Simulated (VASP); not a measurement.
Write the native input for VASP 6.6.1 that does the following.

- Task: single point
- Functional: LDA
- Potentials or basis: VASP PAW LDA potentials, release 64 (Cr_pv)
- Cutoff: 520 eV
- k mesh: 12 × 12 × 7
- Occupations: fermi-dirac, width 0.03 eV
- Spin: no spin polarisation
- Dipole correction: no
- Further INCAR settings: ALGO = Normal; EDIFF = 1e-06; NBANDS = 19

The structure of Cr lies in POSCAR:

```
Cr
1.0
    2.5194544189      0.0000000000      0.0000000000
   -1.2597272094      2.1819115305      0.0000000000
    0.0000000000      0.0000000000      4.0938813512
Cr
2
Direct
    0.3333333333      0.6666666667      0.2500000000
    0.6666666667      0.3333333333      0.7500000000
```

This isn't the form of Cr at room conditions, which is bcc.

These files were run (other wordings do the same):

INCAR

```
SYSTEM = Cr
PREC = Accurate
ENCUT = 520
EDIFF = 1E-6
ISMEAR = -1
SIGMA = 0.03
LREAL = .False.
LASPH = .True.
NELM = 100
ALGO = Normal
ISIF = 2
LWAVE = .False.
LCHARG = .False.
NBANDS = 19
```

KPOINTS

```
Automatic mesh
0
Gamma
  12 12 7
  0 0 0
```

Potentials or basis: VASP PAW LDA potentials, release 64 (Cr_pv).

Run with:

```bash
$ cat potpaw_LDA.64/Cr_pv/POTCAR > POTCAR
$ mpirun -np 1 vasp_std > vasp.out
```

It gave:

The pressure is -3.1 GPa and the band gap on the k mesh is zero (bands 12 and 13 overlap by 1.35 eV).

Caveat: the cell stands under tension; the run has no spin polarisation.

It took 12 s on 1 thread of Intel(R) Xeon(R) 6975P-C (Granite Rapids), with other jobs on the host, peak memory 0.14 GiB.
